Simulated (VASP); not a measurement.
Here is a VASP 6.6.1 calculation.

The input INCAR:

```
  ALGO = Normal
  EDIFF = 1E-6
  ENCUT = 1350
  GGA = PE
  GGA_COMPAT = False
  ISIF = 2
  ISMEAR = 0
  LASPH = True
  LCHARG = True
  LELF = True
  LREAL = False
  LVHAR = True
  LWAVE = False
  NBANDS = 27
  NELM = 120
  PREC = Accurate
  SIGMA = 0.02
```

File KPOINTS:

```
k-points
0
Gamma
  6 6 6
```

Contents of POSCAR:

```
LiSnF3
1.0
    2.9089502511      1.6794832105      2.4986887242
   -2.9089502511      1.6794832105      2.4986887242
    0.0000000000     -3.3589664210      2.4986887242
Li Sn F
1 1 3
Direct
    0.9777097963      0.9777097963      0.9777097963
    0.4020266443      0.4020266443      0.4020266443
    0.0506879803      0.5236536504      0.0506879803
    0.0506879803      0.0506879803      0.5236536504
    0.5236536504      0.0506879803      0.0506879803
```

Potentials or basis: VASP PAW PBE potentials, release 64 (Li_sv, Sn_d, F_h).

Run with:

```bash
$ cat potpaw_PBE.64/Li_sv/POTCAR potpaw_PBE.64/Sn_d/POTCAR potpaw_PBE.64/F_h/POTCAR > POTCAR
$ mpirun -np 1 vasp_std > vasp.out
```

(1) Estimate the largest force.

(2) What does it give for the band gap on the k mesh?

(3) What does it give for the pressure?

## Answers

(1) 0.086 eV/Å.

(2) 3.90 eV (least direct gap 4.16 eV).

(3) -0.2 GPa.

Caveat: spin-orbit coupling is left out, which moves the levels of the heavy elements.

Run time: the PBE single point behind this (5 atoms in its input) took 2.3 min of wall time on one MPI rank of Intel Xeon Platinum 8559C (Emerald Rapids). The host was shared with other jobs.
